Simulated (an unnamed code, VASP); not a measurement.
## TePtS: VASP beside the unnamed code

The input INCAR:

```
SYSTEM = TePtS
  PREC = Accurate
  ENCUT = 520
  EDIFF = 1E-7
  ISMEAR = 0
  SIGMA = 0.01
  LREAL = .False.
  LASPH = .True.
  NELM = 100
  ALGO = Normal
  ISIF = 2
  LWAVE = .False.
  LCHARG = .True.
  LDIPOL = .True.
  IDIPOL = 3
  DIPOL = 0.5 0.5 0.299
  LELF = .True.
  LVHAR = .True.
  LVACPOTAV = .True.
  NBANDS = 18
```

The input KPOINTS:

```
Automatic mesh
0
Gamma
  12 12 1
  0 0 0
```

File POSCAR:

```
TePtS
1.0
    3.7733890957      0.0000000000      0.0000000000
   -1.8866945479      3.2678508152      0.0000000000
    0.0000000000      0.0000000000     30.1057745008
Pt S Te
1 1 1
Direct
    0.0000000000      0.0000000000      0.3015163018
    0.3333333333      0.6666666667      0.3415035443
    0.6666666667      0.3333333333      0.2538180678
```

Input for the unnamed code:

```yaml
crystal:
  lattice:
    - [3.7733890957, 0.0, 0.0]
    - [-1.8866945479, 3.2678508152, 0.0]
    - [0.0, 0.0, 30.1057745008]
  atoms:
    - { symbol: Pt, position: [0.0, 0.0, 0.3015163018] }
    - { symbol: S, position: [0.3333333333, 0.6666666667, 0.3415035443] }
    - { symbol: Te, position: [0.6666666667, 0.3333333333, 0.2538180678] }
  periodic: [true, true, false]
kpoints:
  mp_grid: { grid: [12, 12, 1] }
  band_path:
    path:
      - [0.0, 0.0, 0.0]
      - [0.5, 0.0, 0.0]
      - [0.3333333333, 0.3333333333, 0.0]
      - [-0.125, 0.25, 0.0]
      - [0.2, 0.0, 0.0]
    npoints: 1
hamiltonian:
  xc: lda
scf:
  occupations: { method: fixed }
  n_extra_bands: 4
output:
  forces: true
  stress: true
  eigenvalues: true
```

Alike in both runs: task single point; functional LDA; k mesh 12 × 12 × 1; no spin polarisation.

|  | VASP | unnamed code |
| --- | --- | --- |
| version | VASP 6.6.1 | unnamed code |
| potentials or method | VASP PAW LDA potentials, release 64 (Pt, S, Te) | plane waves, PAW |
| plane-wave cutoff (eV) | 520 | 420 |
| occupations | gaussian, width 0.01 eV | fixed |
| valence electrons in the cell | 22 | 40 |

The unnamed code gave:

```
gap on the k mesh at the Fermi level (eV) : 0.91
rms of the force components (eV/Å)        : 0.253
```

Problem. Estimate VASP's values.

Solution. gap on the k mesh at the Fermi level (eV): 0.91; rms of the force components (eV/Å): 0.248.

LDA's correlation is that of Perdew and Zunger in VASP and of Perdew and Wang (1992) in the unnamed code. Atom by atom the forces differ by 0.008 eV/Å (rms over components). VASP's potentials hold 22 valence electrons a cell and the unnamed code's 40, so a difference there can come from the potentials and not from the codes.

Neither program's run includes spin-orbit coupling.

Cost of the runs:

|  | VASP | unnamed code |
| --- | --- | --- |
| wall time | not given | 3.8 s |
| run on | 1 core | 4 threads |
| processor | Intel Xeon 6975P-C | Intel Xeon Platinum 8581C (Emerald Rapids) |
| launch command | `mpirun -np 1 vasp_std > vasp.out` | `dft run input.yaml --threads 4 --pin off --max-ram 5529MiB --backend cpu --events-out ev --progress --plain --runs-dir out` |

Each run was timed once on a shared host, so it is rough. A time includes anything else that the run computed. The unnamed code was a development build. These times show the scale of the cost.
